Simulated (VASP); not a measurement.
# Cr (I4_1/amd) in VASP: notebook

Runs on Cr. Level: PBE. Tasks: single point, relaxation of cell and atoms.

Everything below comes from runs of VASP 6.6.1. Logs are shortened: lines on timing, memory, paths and dates and some standing lists are left out, and cuts for length are marked.

### Step 1. The cell of the first run

Symmetry: I4_1/amd, No. 141, tetragonal system. Conventional cell: a = 4.492 Å, b = 4.492 Å, c = 2.448 Å, α = 90.00°, β = 90.00°, γ = 90.00°. Within 3.1 Å of Cr (site symmetry -4m2) lie 10 Cr at 2.33 to 2.90 Å.

### Step 2. Single point, PBE

Contents of INCAR:

```
PREC = Accurate
ENCUT = 520
EDIFF = 1E-6
ISMEAR = 0
SIGMA = 0.1
LREAL = F
LASPH = T
NELM = 80
ALGO = Normal
ISIF = 2
LWAVE = F
LCHARG = F
GGA = PE
NBANDS = 19
```

Contents of KPOINTS:

```
Automatic mesh
0
Gamma
  8 8 8
```

Contents of POSCAR:

```
Cr
1.0
   -2.2461480778      2.2461480778      1.2241579814
    2.2461480778     -2.2461480778      1.2241579814
    2.2461480778      2.2461480778     -1.2241579814
Cr
2
Direct
    0.0000000000      0.0000000000      0.0000000000
    0.7500000000      0.2500000000      0.5000000000
```

Potentials or basis: VASP PAW PBE potentials, release 64 (Cr_pv).

Launch:

```
$ cat potpaw_PBE.64/Cr_pv/POTCAR > POTCAR
$ mpirun -np 1 vasp_std > vasp.out
```

OUTCAR:

```text
PREC = Accurate
   ENCUT = 520
   EDIFF = 1E-6
   ISMEAR = 0
   LREAL = F
   LASPH = T
   NELM = 80
   ISIF = 2
   GGA = PE

 ion  position               nearest neighbor table
   1  0.000  0.000  0.000-   2 2.33   2 2.33   2 2.33   2 2.33   2 2.90   2 2.90   2 2.90   2 2.90

   2  0.750  0.250  0.500-   1 2.33   1 2.33   1 2.33   1 2.33   1 2.90   1 2.90   1 2.90   1 2.90

  LATTYP: Found a body centered tetragonal cell.
 ALAT       =     4.4922961556
 C/A-ratio  =     0.5450032407

  Lattice vectors:

 A1 = (  -2.2461480778,   2.2461480778,   1.2241579814)
 A2 = (   2.2461480778,  -2.2461480778,   1.2241579814)
 A3 = (   2.2461480778,   2.2461480778,  -1.2241579814)

Analysis of symmetry for initial positions (statically):
=====================================================================
 Subroutine PRICEL returns:
 Original cell was already a primitive cell.

 Routine SETGRP: Setting up the symmetry group for a
 body centered tetragonal supercell.

 Subroutine GETGRP returns: Found 16 space group operations
 (whereof  8 operations were pure point group operations)
 out of a pool of 16 trial point group operations.

The static configuration has the point symmetry D_2d.
 The point group associated with its full space group is D_4h.

Analysis of symmetry for dynamics (positions and initial velocities):
=====================================================================
 Subroutine PRICEL returns:
 Original cell was already a primitive cell.

 Routine SETGRP: Setting up the symmetry group for a
 body centered tetragonal supercell.

 Subroutine GETGRP returns: Found 16 space group operations
 (whereof  8 operations were pure point group operations)
 out of a pool of 16 trial point group operations.

The dynamic configuration has the point symmetry D_2d.
 The point group associated with its full space group is D_4h.

 Subroutine INISYM returns: Found 16 space group operations
 (whereof  8 operations are pure point group operations),
 and found     1 'primitive' translations

----------------------------------------------------------------------------------------

                                     Primitive cell

  volume of cell :      24.7044

  direct lattice vectors                    reciprocal lattice vectors
    -2.246148078  2.246148078  1.224157981     0.000000000  0.222603311  0.408444014
     2.246148078 -2.246148078  1.224157981     0.222603311  0.000000000  0.408444014
     2.246148078  2.246148078 -1.224157981     0.222603311  0.222603311  0.000000000

  length of vectors
     3.404251039  3.404251039  3.404251039     0.465165290  0.465165290  0.314808622

  position of ions in fractional coordinates (direct lattice)
     0.000000000  0.000000000  0.000000000
     0.750000000  0.250000000  0.500000000

  ion indices of the primitive-cell ions
   primitive index   ion index
                 1           1
                 2           2

----------------------------------------------------------------------------------------

 KPOINTS: Automatic mesh

Automatic generation of k-mesh.
 Grid dimensions read from file:
 generate k-points for:    8    8    8

 Generating k-lattice:

  Cartesian coordinates                     Fractional coordinates (reciprocal lattice)
     0.000000000  0.027825414  0.051055502     0.125000000  0.000000000  0.000000000
     0.027825414  0.000000000  0.051055502     0.000000000  0.125000000  0.000000000
     0.027825414  0.027825414  0.000000000     0.000000000  0.000000000  0.125000000

  Length of vectors
     0.058145661  0.058145661  0.039351078

  Shift w.r.t. Gamma in fractional coordinates (k-lattice)
     0.000000000  0.000000000  0.000000000

 Subroutine IBZKPT returns following result:
 ===========================================

 Found     59 irreducible k-points:

 Following reciprocal coordinates:
            Coordinates               Weight
  0.000000  0.000000  0.000000      1.000000
  0.125000  0.000000  0.000000      8.000000
  0.250000  0.000000  0.000000      8.000000
  0.375000  0.000000  0.000000      8.000000
  0.500000  0.000000  0.000000      4.000000
  0.125000  0.125000  0.000000      8.000000
[... 16 lines left out ...]
  0.250000  0.125000  0.125000     16.000000
  0.375000  0.125000  0.125000      8.000000
 [... further k-points ...]
   k-points           NKPTS =     59   k-points in BZ     NKDIM =     59   number of bands    NBANDS=     19
   number of dos      NEDOS =    301   number of ions     NIONS =      2
   total plane-waves  NPLWV =  21952
   dimension x,y,z NGX =    28 NGY =   28 NGZ =   28
   dimension x,y,z NGXF=    56 NGYF=   56 NGZF=   56
   ions per type =               2
   NGX,Y,Z   is equivalent  to a cutoff of  13.67, 13.67, 13.67 a.u.
   NGXF,Y,Z  is equivalent  to a cutoff of  27.35, 27.35, 27.35 a.u.
 SYSTEM =  unknown system
   PREC   = accura    normal or accurate (medium, high low for compatibility)
   ISTART =      0    job   : 0-new  1-cont  2-samecut
   ICHARG =      2    charge: 1-file 2-atom 10-const
   ISPIN  =      1    spin polarized calculation?
   LNONCOLLINEAR =      F non collinear calculations
   LSORBIT =      F    spin-orbit coupling
   LASPH  =      T    aspherical Exc in radial PAW
   ENCUT  =  520.0 eV  38.22 Ry    6.18 a.u.   6.33  6.33  6.33*2*pi/ulx,y,z
   NELM   =     80;   NELMIN=  2; NELMDL= -5     # of ELM steps
   EDIFF  = 0.1E-05   stopping-criterion for ELM
   LREAL  =      F    real-space projection
   EDIFFG = 0.1E-04   stopping-criterion for IOM
   NSW    =      0    number of steps for IOM
   IBRION =     -1    ionic relax: 0-MD 1-quasi-New 2-CG
   NFREE  =      0    steps in history (QN), initial steepest desc. (CG)
   ISIF   =      2    stress and relaxation
   ISYM   =      2    0-nonsym 1-usesym 2-fastsym
   POTIM  = 0.5000    time-step for ionic-motion
   TEBEG  =    0.0;   TEEND  =   0.0 temperature during run
   PSTRESS=    0.0 pullay stress
   NELECT =      24.0000    total number of electrons
   NUPDOWN=      -1.0000    fix difference up-down
   EMIN   =  10.00;   EMAX   =-10.00  energy-range for DOS
   EFERMI =   0.00;   METHOD = LEGACY
   ISMEAR =     0;   SIGMA  =   0.10  broadening in eV -4-tet -1-fermi 0-gaus
   EFERMI_NEDOS =   21; number of points for ismear=-14 and -15
   IALGO  =     38    algorithm
   IMIX   =      4    mixing-type and parameters
     AMIX     =   0.40;   BMIX     =  1.00
     AMIX_MAG =   1.60;   BMIX_MAG =  1.00
  volume/ion in A,a.u.               =      12.35        83.36
  Fermi-wavevector in a.u.,A,eV,Ry     =   1.621389  3.063981 35.768378  2.628902
  Thomas-Fermi vector in A             =   2.715173
   LORBIT       =      0    0 simple, 1 ext, 2 COOP (PROOUT), +10 PAW based schemes
   GGA     = PE    functional components
   LHFCALC =     F    Hartree Fock is set to
   AEXX    =    0.0000 exact exchange contribution
   IVDW    =     0    specifies the selected vdW correction
   LEPSILON=     F    determine dielectric tensor
   LRPA    =     F    only Hartree local field effects (RPA)
 non-spin polarized calculation
 Gauss-broadening in eV      SIGMA  =   0.10
  energy-cutoff  :      520.00
  volume of cell :       24.70
 maximum number of plane-waves:       682
 NGX is ok and might be reduce to    28
   NGX = 13   NGY = 13   NGZ = 13

 number of electron      23.9999995 magnetization

 Free energy of the ion-electron system (eV)
  ---------------------------------------------------
  ext. energy  EPLUGINS =         0.00000000
  ---------------------------------------------------
  free energy    TOTEN  =       -17.56913114 eV

  energy without entropy =      -17.55645794  energy(sigma->0) =      -17.56279454

 E-fermi :  10.1893     XC(G=0): -13.1960

 val. band max:       10.1653133776   @ k =   0.3750   0.2500  -0.0000
 cond. band min:      10.2218018389   @ k =  -0.1250   0.5000   0.1250
 fundamental gap:      0.0564884614
 Fermi energy:        10.1893011958

 k-point     1 :       0.0000    0.0000    0.0000
  band No.  band energies     occupation
      1     -33.2466      2.00000
      2     -33.2466      2.00000
      3     -32.4625      2.00000
      4     -32.4508      2.00000
      5     -32.3718      2.00000
      6     -32.3718      2.00000
[... 11 lines left out ...]
     18      17.3291      0.00000
     19      17.3291      0.00000

 k-point     2 :       0.1250    0.0000    0.0000
  band No.  band energies     occupation
      1     -33.2371      2.00000
      2     -33.1991      2.00000
      3     -32.5706      2.00000
      4     -32.5544      2.00000
      5     -32.3936      2.00000
      6     -32.3644      2.00000
[... 11 lines left out ...]
     18      17.6208      0.00000
     19      17.6248      0.00000

 k-point     3 :       0.2500    0.0000    0.0000
  band No.  band energies     occupation
      1     -33.2139      2.00000
      2     -33.1021      2.00000
      3     -32.8292      2.00000
      4     -32.7606      2.00000
      5     -32.4647      2.00000
      6     -32.3468      2.00000
[... 11 lines left out ...]
     18      17.6208      0.00000
     19      17.6242      0.00000

 k-point     4 :       0.3750    0.0000    0.0000
  band No.  band energies     occupation
      1     -33.1901      2.00000
      2     -33.1612      2.00000
      3     -33.0536      2.00000
      4     -32.8060      2.00000
      5     -32.5613      2.00000
      6     -32.3296      2.00000
[... 11 lines left out ...]
     18      17.6201      0.00000
     19      17.6233      0.00000

 k-point     5 :       0.5000    0.0000    0.0000
  band No.  band energies     occupation
      1     -33.2491      2.00000
      2     -33.1801      2.00000
      3     -33.1390      2.00000
      4     -32.7287      2.00000
      5     -32.6379      2.00000
      6     -32.3225      2.00000
[... 11 lines left out ...]
     18      17.4047      0.00000
     19      17.6405      0.00000

 k-point     6 :       0.1250    0.1250    0.0000
  band No.  band energies     occupation
      1     -33.1797      2.00000
      2     -33.1711      2.00000
      3     -32.8061      2.00000
      4     -32.7834      2.00000
      5     -32.3904      2.00000
      6     -32.3765      2.00000
[... 11 lines left out ...]
     18      17.6212      0.00000
     19      17.6243      0.00000

 k-point     7 :       0.2500    0.1250    0.0000
  band No.  band energies     occupation
      1     -33.2072      2.00000
      2     -33.1321      2.00000
      3     -33.0177      2.00000
      4     -32.9269      2.00000
      5     -32.4465      2.00000
      6     -32.3622      2.00000
[... 11 lines left out ...]
     18      17.6211      0.00000
     19      17.6232      0.00000

 k-point     8 :       0.3750    0.1250    0.0000
  band No.  band energies     occupation
      1     -33.2787      2.00000
      2     -33.1466      2.00000
      3     -33.1101      2.00000
      4     -32.8371      2.00000
      5     -32.5369      2.00000
      6     -32.3479      2.00000
[... 256 lines left out ...]
 k-point    20 :      -0.3750    0.3750    0.0000
  band No.  band energies     occupation
      1     -33.0180      2.00000
      2     -33.0157      2.00000
      3     -32.7266      2.00000
      4     -32.6823      2.00000
      5     -32.4196      2.00000
      6     -32.3808      2.00000
[... 11 lines left out ...]
     18      12.5631      0.00000
     19      17.6242      0.00000

 k-point    21 :       0.5000    0.5000    0.0000
  band No.  band energies     occupation
      1     -32.8739      2.00000
      2     -32.8739      2.00000
      3     -32.8558      2.00000
      4     -32.8558      2.00000
      5     -32.3998      2.00000
      6     -32.3998      2.00000
[... 11 lines left out ...]
     18      12.1612      0.00000
     19      17.6242      0.00000

 k-point    22 :       0.1250    0.1250    0.1250
  band No.  band energies     occupation
      1     -33.1338      2.00000
      2     -33.1006      2.00000
      3     -32.8191      2.00000
      4     -32.7708      2.00000
      5     -32.4800      2.00000
      6     -32.4299      2.00000
[... 11 lines left out ...]
     18      16.5749      0.00000
     19      17.6249      0.00000

 k-point    23 :       0.2500    0.1250    0.1250
  band No.  band energies     occupation
      1     -33.2174      2.00000
      2     -33.1031      2.00000
      3     -32.9888      2.00000
      4     -32.8066      2.00000
      5     -32.5634      2.00000
      6     -32.4301      2.00000
[... 11 lines left out ...]
     18      16.9640      0.00000
     19      17.6245      0.00000

 k-point    24 :       0.3750    0.1250    0.1250
  band No.  band energies     occupation
      1     -33.2899      2.00000
      2     -33.1744      2.00000
      3     -33.0063      2.00000
      4     -32.7085      2.00000
      5     -32.6599      2.00000
      6     -32.4221      2.00000
[... 11 lines left out ...]
     18      17.0570      0.00000
     19      17.6206      0.00000

 [... further k-points ...]

------------------------ aborting loop because EDIFF is reached ----------------------------------------

  FORCE on cell =-STRESS in cart. coord.  units (eV):
  Direction    XX          YY          ZZ          XY          YZ          ZX
  --------------------------------------------------------------------------------------
  -------------------------------------------------------------------------------------
  Total       -0.0419227     -0.0419227     -0.0237729      0.0000000      0.0000000     -0.0000000
  in kB       -2.7188492     -2.7188492     -1.5417665      0.0000000      0.0000000     -0.0000000
  external PRESSURE =      -2.3264883 kB  Pullay stress =       0.0000000 kB

 VOLUME and BASIS-vectors are now :
 -----------------------------------------------------------------------------
  energy-cutoff  :      520.00
  volume of cell :       24.70
      direct lattice vectors                 reciprocal lattice vectors
    -2.246148078  2.246148078  1.224157981     0.000000000  0.222603311  0.408444014
     2.246148078 -2.246148078  1.224157981     0.222603311  0.000000000  0.408444014
     2.246148078  2.246148078 -1.224157981     0.222603311  0.222603311  0.000000000

 POSITION                                       TOTAL-FORCE (eV/Angst)
 -----------------------------------------------------------------------------------
      0.00000      0.00000      0.00000         0.000000     -0.000000     -0.000000
      0.00000      2.24615      0.61208        -0.000000      0.000000      0.000000
 -----------------------------------------------------------------------------------
    total drift:                               -0.000000      0.000000      0.000000

  FREE ENERGIE OF THE ION-ELECTRON SYSTEM (eV)
  ---------------------------------------------------
  free  energy   TOTEN  =       -17.5691311392 eV

  energy  without entropy=      -17.5564579380  energy(sigma->0) =      -17.56279454
```

Run time: 29 s. Hardware: 1 thread of Intel Xeon Platinum 8488C (Sapphire Rapids), shared host; peak memory 0.16 GiB.

Results:

- Free energy: -17.5691 eV
- Pressure: -0.2 GPa
- Band gap on the k mesh: zero (band 12 reaches 11.20 eV, above the bottom of band 13 at 9.88 eV)

Caveat: the k points lie up to 0.37 Å⁻¹ apart; the run has no spin polarisation.

### Step 3. Relaxation of cell and atoms, PBE

This run uses another cell than the first one, of 13.43 Å³/atom, 1.087 times its volume.

Contents of INCAR:

```
SYSTEM = Cr
PREC = Accurate
ENCUT = 600
EDIFF = 1E-7
ISMEAR = 0
SIGMA = 0.1
LREAL = .FALSE.
LASPH = .TRUE.
NELM = 60
ALGO = Normal
ISIF = 3
LWAVE = .FALSE.
LCHARG = .FALSE.
GGA = PE
IBRION = 2
NSW = 90
EDIFFG = -0.04
```

Contents of KPOINTS:

```
regular mesh
0
G
  8 8 8
  0 0 0
```

Contents of POSCAR:

```
Cr
1.0
   -2.3090310874      2.3090310874      1.2596190817
    2.3090310874     -2.3090310874      1.2596190817
    2.3090310874      2.3090310874     -1.2596190817
Cr
2
Direct
    0.0000000000      0.0000000000      0.0000000000
    0.7500000000      0.2500000000      0.5000000000
```

Potentials or basis: VASP PAW PBE potentials, release 64 (Cr_pv).

Launch:

```
$ cat potpaw_PBE.64/Cr_pv/POTCAR > POTCAR
$ mpirun -np 1 vasp_std > vasp.out
```

Run time: 68 s. Hardware: 1 thread of Intel Xeon Platinum 8488C (Sapphire Rapids), shared host; peak memory 0.18 GiB.

It converged, with:

```
Free energy                            : -17.5706 eV
Relaxed volume                         : 12.33 Å³/atom
Relaxed cell                           : a = 3.401 Å, b = 3.401 Å, c = 3.401 Å, α = 97.45°, β = 97.45°, γ = 137.79°
Space group after relaxing (to 0.05 Å) : I4_1/amd (No. 141)
Energy gained by relaxing              : 54.8 meV/atom
Ionic steps                            : 4
Pressure after relaxing                : 0.0 GPa
Band gap on the k mesh                 : zero (band 12 reaches 11.21 eV, above the bottom of band 13 at 9.90 eV)
```

Stress tensor (GPa, compression positive):
```
 0.08  0.00  0.00
 0.00  0.08  0.00
 0.00  0.00 -0.05
```

The path:
```tsv
step	energy change (eV)	largest force (eV/Å)	pressure (GPa)	volume (Å³)
1	0.0000	0.0000	-14.83	26.86
2	0.0641	0.0000	25.78	22.31
3	-0.1095	0.0000	-0.49	24.71
4	-0.1096	0.0000	0.03	24.66
```

Final structure:
```xyz
2
Lattice="-2.2437 2.2437 1.2248 2.2437 -2.2437 1.2248 2.2437 2.2437 -1.2248" Properties=species:S:1:pos:R:3 pbc="T T T"
Cr    0.0000    4.4874    0.0000
Cr    0.0000    2.2437    0.6124
```

Levels at points of the mesh, in eV from the Fermi level:
```csv
k point,band 10,band 11,band 12,band 13,band 14,band 15
"(0.00, 0.00, 0.00)",-2.32,-1.72,1.00,1.00,1.04,1.04
"(0.50, 0.00, 0.00)",-1.82,-0.37,-0.19,0.04,1.17,2.03
"(0.50, 0.50, 0.00)",-2.22,-1.08,-1.08,0.65,0.65,1.68
"(0.50, 0.50, 0.50)",-1.70,-0.40,-0.40,0.58,0.58,1.27
```

Caveat: the run has no spin polarisation. Spin polarisation is off, so any magnetic state and its effect on volume and gap are missing.

[end of part 1 of 2]
